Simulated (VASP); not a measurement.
# Mo12CO in VASP: single point with PBE+D3(BJ)

Aim: the single point of Mo12CO with PBE+D3(BJ).

All numbers are computed with VASP 6.6.1; they aren't measurements. Logs are shortened: lines on timing, memory, paths and dates and some standing lists are left out, and cuts for length are marked.

**1. The cell of the first run**

The cell holds a slab with vacuum, 14 atoms: a = 5.422 Å, b = 5.422 Å, c = 23.063 Å, α = 90.00°, β = 90.00°, γ = 109.47°.

**2. Single point, PBE+D3(BJ)**

Input file INCAR:

```
SYSTEM = Mo12CO
PREC = Accurate
ENCUT = 520
EDIFF = 1E-6
ISMEAR = 0
SIGMA = 0.1
LREAL = .FALSE.
LASPH = .TRUE.
NELM = 100
ALGO = Fast
ISIF = 2
LWAVE = .FALSE.
LCHARG = .FALSE.
LDIPOL = .TRUE.
IDIPOL = 3
DIPOL = 0.5 0.5 0.306
GGA = PE
IVDW = 12
NBANDS = 102
```

Input file KPOINTS:

```
regular mesh
0
G
  5 5 1
  0 0 0
```

Input file POSCAR:

```
Mo12CO
1.0
    5.4217526921      0.0000000000      0.0000000000
   -1.8072508974      5.1116774593      0.0000000000
    0.0000000000      0.0000000000     23.0631157589
Mo O C
12 1 1
Direct
    0.2500000000      0.2500000000      0.1734371037
    0.2500000000      0.7500000000      0.1734371037
    0.7500000000      0.2500000000      0.1734371037
    0.7500000000      0.7500000000      0.1734371037
    0.0000000000      0.0000000000      0.2669425932
    0.0000000000      0.5000000000      0.2669425932
    0.5000000000      0.0000000000      0.2669425932
    0.5000000000      0.5000000000      0.2669425932
    0.2500000000      0.2500000000      0.3604506800
    0.2500000000      0.7500000000      0.3604506800
    0.7500000000      0.2500000000      0.3604506800
    0.7500000000      0.7500000000      0.3604506800
    0.3333333333      0.5000000000      0.5165440734
    0.3333333333      0.5000000000      0.5664072407
```

Potentials or basis: VASP PAW PBE potentials, release 64 (Mo_sv, O, C).

Started as:

```
cat potpaw_PBE.64/Mo_sv/POTCAR potpaw_PBE.64/O/POTCAR potpaw_PBE.64/C/POTCAR > POTCAR
mpirun -np 1 vasp_std > vasp.out
```

OUTCAR:

```text
SYSTEM = Mo12CO
   PREC = Accurate
   ENCUT = 520
   EDIFF = 1E-6
   ISMEAR = 0
   LREAL = .FALSE.
   LASPH = .TRUE.
   NELM = 100
   ISIF = 2
   GGA = PE
   IVDW = 12
 IVDW          = 12

 ion  position               nearest neighbor table
   1  0.250  0.250  0.173-   5 2.66   8 2.66   2 2.71   2 2.71   3 2.71   3 2.71   7 3.09   6 3.09
                             4 3.13   4 3.13
   2  0.250  0.750  0.173-   6 2.66   7 2.66   1 2.71   1 2.71   4 2.71   4 2.71   5 3.09   8 3.09
                             3 3.13   3 3.13
   3  0.750  0.250  0.173-   6 2.66   7 2.66   4 2.71   4 2.71   1 2.71   1 2.71   5 3.09   8 3.09
                             2 3.13   2 3.13
   4  0.750  0.750  0.173-   5 2.66   8 2.66   3 2.71   3 2.71   2 2.71   2 2.71   7 3.09   6 3.09
                             1 3.13   1 3.13
   5  0.000  0.000  0.267-   1 2.66   4 2.66   9 2.66  12 2.66   6 2.71   6 2.71   7 2.71   7 2.71
                             3 3.09   2 3.09  11 3.09  10 3.09   8 3.13   8 3.13
   6  0.000  0.500  0.267-   2 2.66   3 2.66  10 2.66  11 2.66   5 2.71   5 2.71   8 2.71   8 2.71
                             1 3.09   4 3.09   9 3.09  12 3.09   7 3.13   7 3.13
   7  0.500  0.000  0.267-   2 2.66   3 2.66  10 2.66  11 2.66   8 2.71   8 2.71   5 2.71   5 2.71
                             1 3.09   4 3.09   9 3.09  12 3.09   6 3.13   6 3.13
   8  0.500  0.500  0.267-   1 2.66   4 2.66   9 2.66  12 2.66   7 2.71   7 2.71   6 2.71   6 2.71
                             3 3.09   2 3.09  11 3.09  10 3.09   5 3.13   5 3.13
   9  0.250  0.250  0.360-   5 2.66   8 2.66  10 2.71  10 2.71  11 2.71  11 2.71   7 3.09   6 3.09
                            12 3.13  12 3.13
  10  0.250  0.750  0.360-   6 2.66   7 2.66   9 2.71   9 2.71  12 2.71  12 2.71   5 3.09   8 3.09
                            11 3.13  11 3.13
  11  0.750  0.250  0.360-   6 2.66   7 2.66  12 2.71  12 2.71   9 2.71   9 2.71   5 3.09   8 3.09
                            10 3.13  10 3.13
  12  0.750  0.750  0.360-   5 2.66   8 2.66  11 2.71  11 2.71  10 2.71  10 2.71   7 3.09   6 3.09
                             9 3.13   9 3.13
  13  0.333  0.500  0.517-  14 1.15
  14  0.333  0.500  0.566-  13 1.15

  LATTYP: Found a base centered orthorhombic cell.
 ALAT       =     6.2605007525
 B/A-ratio  =     1.4142135624
 C/A-ratio  =     3.6839091106

  Lattice vectors:

 A1 = (   5.4217526921,   0.0000000000,   0.0000000000)
 A2 = (  -1.8072508974,   5.1116774593,   0.0000000000)
 A3 = (   0.0000000000,   0.0000000000,  23.0631157589)

Analysis of symmetry for initial positions (statically):
=====================================================================
 Subroutine PRICEL returns:
 Original cell was already a primitive cell.

 Routine SETGRP: Setting up the symmetry group for a
[... 158 lines left out ...]
   LHFCALC =     F    Hartree Fock is set to
   AEXX    =    0.0000 exact exchange contribution
   IVDW    =    12    specifies the selected vdW correction
   LEPSILON=     F    determine dielectric tensor
   LRPA    =     F    only Hartree local field effects (RPA)
 non-spin polarized calculation
 RMM-DIIS sequential band-by-band and
 Gauss-broadening in eV      SIGMA  =   0.10
  energy-cutoff  :      520.00
  volume of cell :      639.18
 maximum number of plane-waves:     17274
   NGX = 21   NGY = 21   NGZ = 85

 dipolmoment           0.000000      0.000000     -0.000817 electrons x Angstroem

 number of electron     177.9999985 magnetization

 dipolmoment           0.000000      0.000000      0.004943 electrons x Angstroem

 Free energy of the ion-electron system (eV)
  ---------------------------------------------------
  ext. energy  EPLUGINS =         0.00000000
  ---------------------------------------------------
  free energy    TOTEN  =      -136.00564265 eV

  energy without entropy =     -135.95706249  energy(sigma->0) =     -135.98135257

 E-fermi :   0.6862     XC(G=0):  -5.3356

 val. band max:        0.6842253940   @ k =   0.4000   0.2000   0.0000
 cond. band min:       0.7385805808   @ k =  -0.2000   0.2000   0.0000
 fundamental gap:      0.0543551869
 Fermi energy:         0.6861910979

 k-point     1 :       0.0000    0.0000    0.0000
  band No.  band energies     occupation
      1     -60.5518      2.00000
      2     -60.3568      2.00000
      3     -60.3566      2.00000
      4     -60.2838      2.00000
      5     -60.2571      2.00000
      6     -60.2055      2.00000
[... 1341 lines left out ...]
    100       1.6234      0.00000
    101       1.7014      0.00000
 [bands above 101 left out]

------------------------ aborting loop because EDIFF is reached ----------------------------------------

 vacuum level on the upper side and lower side of the slab       (xc-potential included)         0.009        -0.023

 Edisp (eV)   -5.86207

 E8    (eV) :    -2.8672

  FORCE on cell =-STRESS in cart. coord.  units (eV):
  Direction    XX          YY          ZZ          XY          YZ          ZX
  --------------------------------------------------------------------------------------
  -------------------------------------------------------------------------------------
  Total     -11.63321   -10.52314    -0.42913     1.60937    -0.00894    -0.01588
  in kB     -29.16011   -26.37757    -1.07566     4.03409    -0.02240    -0.03979
  external pressure =      -18.87 kB  Pullay stress =        0.00 kB

 VOLUME and BASIS-vectors are now :
 -----------------------------------------------------------------------------
  energy-cutoff  :      520.00
  volume of cell :      639.18
      direct lattice vectors                 reciprocal lattice vectors
     5.421752692  0.000000000  0.000000000     0.184442201  0.065210166  0.000000000
    -1.807250897  5.111677459  0.000000000     0.000000000  0.195630497  0.000000000
     0.000000000  0.000000000 23.063115759     0.000000000  0.000000000  0.043359276

 POSITION                                       TOTAL-FORCE (eV/Angst)
 -----------------------------------------------------------------------------------
      0.90363      1.27792      4.00000        -0.000922      0.008063     -0.034611
     -0.00000      3.83376      4.00000         0.005294     -0.006054     -0.035641
      3.61450      1.27792      4.00000         0.002389      0.000992     -0.035385
      2.71088      3.83376      4.00000        -0.006491     -0.003867     -0.035772
      0.00000      0.00000      6.15653         0.001909     -0.004524      0.035200
     -0.90363      2.55584      6.15653        -0.003413     -0.001578     -0.002566
      2.71088      0.00000      6.15653        -0.001421      0.004572      0.012554
      1.80725      2.55584      6.15653         0.002589      0.001324     -0.007170
      0.90363      1.27792      8.31312         0.005225     -0.001242      0.039122
     -0.00000      3.83376      8.31312        -0.003616      0.006056      0.027021
      3.61450      1.27792      8.31312        -0.002319     -0.001059      0.015756
      2.71088      3.83376      8.31312         0.004887      0.001333      0.018772
      0.90363      2.55584     11.91312        -0.005463     -0.005386      0.710286
      0.90363      2.55584     13.06312         0.001353      0.001370     -0.707566
 -----------------------------------------------------------------------------------
    total drift:                                0.000316     -0.000036      0.000836

  FREE ENERGIE OF THE ION-ELECTRON SYSTEM (eV)
  ---------------------------------------------------
  free  energy   TOTEN  =      -141.8677078663 eV

  energy  without entropy=     -141.8191277003  energy(sigma->0) =     -141.84341778

 vacuum level on the upper side and lower side of the slab         5.477         5.445
```

OSZICAR:

```text
N       E                     dE             d eps       ncg     rms          rms(c)
DAV:   1     0.186193253401E+04    0.18619E+04   -0.11129E+05  3524   0.156E+03
DAV:   2    -0.516389457832E+02   -0.19136E+04   -0.18743E+04  2996   0.453E+02
DAV:   3    -0.142220323034E+03   -0.90581E+02   -0.87799E+02  3600   0.804E+01
[... 24 lines left out ...]
RMM:  28    -0.136005636931E+03   -0.37006E-05   -0.22163E-05  1772   0.211E-03    0.709E-04
RMM:  29    -0.136005639292E+03   -0.23606E-05   -0.16738E-05  1330   0.164E-03    0.492E-04
RMM:  30    -0.136005640768E+03   -0.14759E-05   -0.10997E-05  1225   0.141E-03    0.368E-04
RMM:  31    -0.136005641904E+03   -0.11366E-05   -0.84214E-06  1243   0.129E-03    0.249E-04
RMM:  32    -0.136005642652E+03   -0.74742E-06   -0.55555E-06  1266   0.115E-03
   1 F= -.14186771E+03 E0= -.14184342E+03  d E =-.485802E-01
```

Run time: 66 min. Hardware: 1 thread of Oxide Virtual Turin-like, shared host; peak memory 0.97 GiB.

What came out:

* Free energy: -141.8677 eV
* Largest force: 0.710 eV/Å
* Band gap on the k mesh: zero (bands 89 and 90 overlap by 1.82 eV)
* Dispersion energy per atom: -0.419 eV

Forces on the atoms (eV/Å):
```
Mo  -0.001  0.008 -0.035
Mo   0.005 -0.006 -0.036
Mo   0.002  0.001 -0.035
Mo  -0.006 -0.004 -0.036
Mo   0.002 -0.005  0.035
Mo  -0.003 -0.002 -0.003
Mo  -0.001  0.005  0.013
Mo   0.003  0.001 -0.007
Mo   0.005 -0.001  0.039
Mo  -0.004  0.006  0.027
Mo  -0.002 -0.001  0.016
Mo   0.005  0.001  0.019
O   -0.005 -0.005  0.710
C    0.001  0.001 -0.708
```

The gap in the log of VASP goes by the Fermi energy; the results here count the filled bands.